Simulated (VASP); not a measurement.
A run of VASP 6.6.1 is set up as follows.

File POSCAR:

```
CdSe
1.0
    0.0000000000      3.0702711986      3.0702711986
    3.0702711986      0.0000000000      3.0702711986
    3.0702711986      3.0702711986      0.0000000000
Cd Se
1 1
Direct
    0.0000000000      0.0000000000      0.0000000000
    0.7500000000      0.7500000000      0.7500000000
```

The input INCAR.step1:

```
PREC = Accurate
ENCUT = 550
ISMEAR = 0
SIGMA = 0.05
LREAL = F
LASPH = T
NELM = 120
NBANDS = 16
GGA = PE
ALGO = Normal
EDIFF = 1E-5
LWAVE = T
LCHARG = F
GGA_COMPAT = F
```

The input INCAR.step2:

```
PREC = Accurate
ENCUT = 550
EDIFF = 1E-6
ISMEAR = 0
SIGMA = 0.05
LREAL = F
LASPH = T
NELM = 120
ALGO = Normal
ISIF = 2
LWAVE = F
LCHARG = T
METAGGA = R2SCAN
LMIXTAU = T
LELF = T
LVHAR = T
NBANDS = 16
ISTART = 1
GGA_COMPAT = F
```

Contents of KPOINTS:

```
regular mesh
0
Gamma
  8 8 8
```

Potentials or basis: VASP PAW PBE potentials, release 64 (Cd, Se).

Run with:

```console
$ cat potpaw_PBE.64/Cd/POTCAR potpaw_PBE.64/Se/POTCAR > POTCAR
$ cp INCAR.step1 INCAR
$ mpirun -np 1 vasp_std > vasp.out
$ cp INCAR.step2 INCAR
$ mpirun -np 1 vasp_std > vasp.out
```

(1) What does it give for the pressure?

(2) Estimate the band gap on the k mesh.

Answers

(1) 0.0 GPa.

(2) 1.02 eV.

Caveat: the PAW data sets were made with another functional, which shifts forces and pressure a little.

Cost: the r2SCAN single point behind this (2 atoms in its input) took 2 min (wall time) on one MPI rank of Intel Xeon 8481C. The host was shared with other jobs, which can slow a run.
